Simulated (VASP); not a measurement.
Input of a VASP 6.6.1 run:

Contents of INCAR:

```
PREC     = Accurate       # precision mode
ENCUT    = 520            # plane-wave cutoff, eV
EDIFF    = 1E-6           # SCF threshold, eV
ISMEAR   = 0              # smearing method
SIGMA    = 0.15           # smearing width, eV
LREAL    = False          # projectors in reciprocal space
LASPH    = True           # aspherical terms in the spheres
NELM     = 100            # most SCF steps
ALGO     = Normal         # electronic algorithm
ISIF     = 2              # what is computed and relaxed
LWAVE    = False          # write WAVECAR
LCHARG   = True           # write CHGCAR
GGA      = PE             # functional
LELF     = True           # ELF
LVHAR    = True         
NBANDS   = 16             # bands
```

KPOINTS

```
regular mesh
0
Gamma
  24 24 12
```

Contents of POSCAR:

```
Co
1.0
    2.4220163998      0.0000000000      0.0000000000
   -1.2110081999      2.0975277306      0.0000000000
    0.0000000000      0.0000000000      3.9171327130
Co
2
Direct
    0.6666666667      0.3333333333      0.2500000000
    0.3333333333      0.6666666667      0.7500000000
```

Potentials or basis: VASP PAW PBE potentials, release 64 (Co).

Run with:

```bash
$ cat potpaw_PBE.64/Co/POTCAR > POTCAR
$ mpirun -np 1 vasp_std > vasp.out
```

(1) Estimate the pressure.

(2) Predict the band gap on the k mesh.

Answers

(1) 9.8 GPa.

(2) zero (band 9 reaches 11.90 eV, above the bottom of band 10 at 10.28 eV).

Caveat: the run has no spin polarisation.

Run time: the PBE single point behind this (2 atoms in its input) took 55 s on one MPI rank of Intel Xeon Platinum 8559C (Emerald Rapids). The host was shared, so the time is rough.
